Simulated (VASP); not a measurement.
# ZrB2 (P6/mmm) in VASP: a series of runs, part 2 of 2

VASP 6.6.1. Earlier steps stand in the parts before.

## Step 4: Single point, r2SCAN

File POSCAR:

```
ZrB2
1.0
    3.1677859609      0.0000000000      0.0000000000
   -1.5838929805      2.7433831159      0.0000000000
    0.0000000000      0.0000000000      3.5514669672
Zr B
1 2
Direct
    0.0000000000      0.0000000000      0.0000000000
    0.3333333333      0.6666666667      0.5000000000
    0.6666666667      0.3333333333      0.5000000000
```

File INCAR.step1:

```
SYSTEM = ZrB2
PREC = Accurate
ENCUT = 520
ISMEAR = -1
SIGMA = 0.15
LREAL = .FALSE.
LASPH = .TRUE.
NELM = 60
NBANDS = 16
GGA = PE
ALGO = Normal
EDIFF = 1E-4
LWAVE = .TRUE.
LCHARG = .FALSE.
```

File INCAR.step2:

```
SYSTEM = ZrB2
PREC = Accurate
ENCUT = 520
EDIFF = 1E-6
ISMEAR = -1
SIGMA = 0.15
LREAL = .FALSE.
LASPH = .TRUE.
NELM = 60
ALGO = Normal
ISIF = 2
LWAVE = .FALSE.
LCHARG = .FALSE.
METAGGA = R2SCAN
LMIXTAU = .TRUE.
NBANDS = 16
ISTART = 1
```

File KPOINTS:

```
Automatic mesh
0
G
  21 21 16
  0 0 0
```

Potentials or basis: VASP PAW PBE potentials, release 64 (Zr_sv, B).

On the command line:

```sh
> cat potpaw_PBE.64/Zr_sv/POTCAR potpaw_PBE.64/B/POTCAR > POTCAR
> cp INCAR.step1 INCAR
> mpirun -np 1 vasp_std > vasp.out
> cp INCAR.step2 INCAR
> mpirun -np 1 vasp_std > vasp.out
```

OUTCAR:

```text
SYSTEM = ZrB2
   PREC = Accurate
   ENCUT = 520
   EDIFF = 1E-6
   ISMEAR = -1
   LREAL = .FALSE.
   LASPH = .TRUE.
   NELM = 60
   ISIF = 2
   METAGGA = R2SCAN
   ISTART = 1

 ion  position               nearest neighbor table
   1  0.000  0.000  0.000-   2 2.55   3 2.55   2 2.55   3 2.55   3 2.55   3 2.55   2 2.55   2 2.55
                             3 2.55   3 2.55   2 2.55   2 2.55
   2  0.333  0.667  0.500-   3 1.83   3 1.83   3 1.83   1 2.55   1 2.55   1 2.55   1 2.55   1 2.55
                             1 2.55
   3  0.667  0.333  0.500-   2 1.83   2 1.83   2 1.83   1 2.55   1 2.55   1 2.55   1 2.55   1 2.55
[... 656 lines left out ...]
  Direction    XX          YY          ZZ          XY          YZ          ZX
  --------------------------------------------------------------------------------------
  -------------------------------------------------------------------------------------
  Total        0.0152832      0.0152832      0.0082656     -0.0000000     -0.0000000      0.0000000
  in kB        0.7933675      0.7933675      0.4290780     -0.0000000     -0.0000000      0.0000000
  external PRESSURE =       0.6719377 kB  Pullay stress =       0.0000000 kB

 VOLUME and BASIS-vectors are now :
 -----------------------------------------------------------------------------
  energy-cutoff  :      520.00
  volume of cell :       30.86
      direct lattice vectors                 reciprocal lattice vectors
     3.167785961  0.000000000  0.000000000     0.315677894  0.182256717  0.000000000
    -1.583892980  2.743383116  0.000000000     0.000000000  0.364513434  0.000000000
     0.000000000  0.000000000  3.551466967     0.000000000  0.000000000  0.281573786

 POSITION                                       TOTAL-FORCE (eV/Angst)
 -----------------------------------------------------------------------------------
      0.00000      0.00000      0.00000         0.000000      0.000000      0.000000
     -0.00000      1.82892      1.77573         0.000000      0.000000      0.000000
      1.58389      0.91446      1.77573        -0.000000     -0.000000      0.000000
 -----------------------------------------------------------------------------------
    total drift:                               -0.000000      0.000000     -0.000000

  FREE ENERGIE OF THE ION-ELECTRON SYSTEM (eV)
  ---------------------------------------------------
  free  energy   TOTEN  =       -40.6468166058 eV

  energy  without entropy=      -40.6259776771  energy(sigma->0) =      -40.63639714
```

OUTCAR.step1:

```text
SYSTEM = ZrB2
   PREC = Accurate
   ENCUT = 520
   ISMEAR = -1
   LREAL = .FALSE.
   LASPH = .TRUE.
   NELM = 60
[... 683 lines left out ...]
      0.00000      0.00000      0.00000        -0.000000      0.000000      0.000000
     -0.00000      1.82892      1.77573         0.000000      0.000000      0.000000
      1.58389      0.91446      1.77573        -0.000000     -0.000000      0.000000
 -----------------------------------------------------------------------------------
    total drift:                               -0.000000      0.000000      0.000000

  FREE ENERGIE OF THE ION-ELECTRON SYSTEM (eV)
  ---------------------------------------------------
  free  energy   TOTEN  =       -24.9882206874 eV

  energy  without entropy=      -24.9661172226  energy(sigma->0) =      -24.97716895
```

OSZICAR.step1:

```text
N       E                     dE             d eps       ncg     rms          rms(c)
DAV:   1     0.102414408507E+03    0.10241E+03   -0.97213E+03 13832   0.112E+03
DAV:   2    -0.235654932231E+02   -0.12598E+03   -0.12091E+03 18136   0.289E+02
DAV:   3    -0.276315852043E+02   -0.40661E+01   -0.40493E+01 21360   0.448E+01
DAV:   4    -0.276892547510E+02   -0.57670E-01   -0.57660E-01 16928   0.495E+00
DAV:   5    -0.276905853577E+02   -0.13306E-02   -0.13306E-02 20776   0.494E-01    0.213E+01
DAV:   6    -0.250315015035E+02    0.26591E+01   -0.60049E+00 18024   0.162E+01    0.853E+00
DAV:   7    -0.249893410134E+02    0.42160E-01   -0.59243E-01 18992   0.484E+00    0.318E+00
DAV:   8    -0.249922739615E+02   -0.29329E-02   -0.93214E-02 16784   0.243E+00    0.389E-01
DAV:   9    -0.249885487973E+02    0.37252E-02   -0.19445E-02 17416   0.102E+00    0.215E-01
DAV:  10    -0.249882139501E+02    0.33485E-03   -0.18538E-03 16104   0.392E-01    0.357E-02
DAV:  11    -0.249882206874E+02   -0.67373E-05   -0.59364E-05 10144   0.767E-02
   1 F= -.24988221E+02 E0= -.24977169E+02  d E =-.221035E-01
```

Run time: 5 min. Hardware: 1 thread of Intel Xeon 6975P-C (Granite Rapids), shared host; peak memory 0.32 GiB.

What came out:

| Quantity | Value |
| --- | --- |
| Free energy | -40.6468 eV |
| Pressure | 0.1 GPa |
| Band gap on the k mesh | zero (bands 9 and 10 overlap by 1.10 eV) |

Caveat: the PAW data sets were made with another functional, which shifts forces and pressure a little.

## Step 5: Overview

| cell | k mesh | smearing | gap on the mesh (eV) | pressure (GPa) |
| --- | --- | --- | --- | --- |
| a = 3.168, b = 3.168, c = 3.552 Å, angles 90.0, 90.0, 120.0°, 3 atoms | 6 × 6 × 6 | gaussian 0.1 eV | none | 0.2 |
| a = 3.167, b = 3.167, c = 3.551 Å, angles 90.0, 90.0, 120.0°, 3 atoms | 21 × 21 × 16 | gaussian 0.1 eV | none | 0.1 |
| a = 3.168, b = 3.168, c = 3.551 Å, angles 90.0, 90.0, 120.0°, 3 atoms | 21 × 21 × 16 | fermi-dirac 0.15 eV | none | 0.1 |

Alike in all rows: task single point; level r2SCAN; potentials or basis VASP PAW PBE potentials, release 64 (Zr_sv, B); no spin polarisation; cutoff (eV) 520.

Caveats: some runs use coarse meshes; the PAW data sets were made with another functional, which shifts forces and pressure a little.

Absolute energies hang on the potentials; compare differences alone.
